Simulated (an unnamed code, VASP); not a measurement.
**One calculation of Si6Ge, two programs**

File INCAR:

```
SYSTEM = Si6Ge
PREC = Accurate
ENCUT = 500
EDIFF = 1E-7
ISMEAR = 0
SIGMA = 0.2
LREAL = .False.
LASPH = .True.
NELM = 120
ALGO = Normal
ISIF = 3
LWAVE = .False.
LCHARG = .False.
GGA = PE
IBRION = 2
NSW = 36
EDIFFG = -0.08
GGA_COMPAT = .False.
NELMIN = 4
```

The input KPOINTS:

```
Automatic mesh
0
Gamma
  4 4 4
  0 0 0
```

Contents of POSCAR:

```
Si6Ge
1.0
    4.6879979200      0.0000000000      0.0000000000
    0.0000000000      4.6879979200      0.0000000000
    0.0000000000      0.0000000000      4.6879979200
Si Ge
6 1
Direct
    0.2070000000      0.5000000000      0.5000000000
    0.5000000000      0.2070000000      0.5000000000
    0.7930000000      0.5000000000      0.5000000000
    0.5000000000      0.7930000000      0.5000000000
    0.5000000000      0.5000000000      0.2070000000
    0.5000000000      0.5000000000      0.7930000000
    0.0000000000      0.0000000000      0.0000000000
```

Input for the unnamed code:

```yaml
crystal:
  lattice:
    - [4.68799792, 0.0, 0.0]
    - [0.0, 4.68799792, 0.0]
    - [0.0, 0.0, 4.68799792]
  atoms:
    - { symbol: Si, position: [0.207, 0.5, 0.5] }
    - { symbol: Si, position: [0.5, 0.207, 0.5] }
    - { symbol: Si, position: [0.793, 0.5, 0.5] }
    - { symbol: Si, position: [0.5, 0.793, 0.5] }
    - { symbol: Si, position: [0.5, 0.5, 0.207] }
    - { symbol: Si, position: [0.5, 0.5, 0.793] }
    - { symbol: Ge, position: [0.0, 0.0, 0.0] }
basis:
  ecutwfc: 420
kpoints:
  mp_grid: { grid: [4, 4, 4] }
hamiltonian:
  xc: pbe
scf:
  occupations: { method: gaussian, width: 0.2 }
  lower_state_search: "off"
output:
  forces: true
  stress: true
  eigenvalues: true
relax:
  adjacent_minimum: "off"
  f_tol: 0.08
  max_steps: 16
  cell: { stress_tol: 0.8 }
```

Alike in both runs: task relaxation of cell and atoms; functional PBE; k mesh 4 × 4 × 4; occupations gaussian, width 0.2 eV; no spin polarisation.

|  | VASP | unnamed code |
| --- | --- | --- |
| version | VASP 6.6.1 | unnamed code |
| potentials or method | VASP PAW PBE potentials, release 64 (Si, Ge_d) | scalar-relativistic, plane waves, PAW |
| plane-wave cutoff (eV) | 500 | 420 |
| valence electrons in the cell | 38 | 38 |

|  | VASP | unnamed code | unnamed code less VASP |
| --- | --- | --- | --- |
| gap on the k mesh at the Fermi level, each at its own relaxed structure (eV) | none | none | - |
| relaxed volume (Å³/atom) | 27.08 | 26.96 | -0.123 |
| relaxed length of the cell vector where the two differ most in proportion (Å) | 5.744 | 5.736 | -0.0087 |

A gap of «none» marks a metal or a gap that the smearing closes.

Noted on VASP's run: the volume moved by over 15 %.

Time and hardware:

- unnamed code: 58 s of wall time on 1 thread of an Intel Xeon at 2.5 GHz (Skylake/Cascade Lake), started by `dft run input.yaml --threads 1 --pin off --max-ram 2560MiB --backend cpu --events-out ev --progress --plain --runs-dir out`.

Each run was timed once on a shared host, so it is rough. The unnamed code's time covers its whole relaxation, of 10 steps. The unnamed code was a development build.
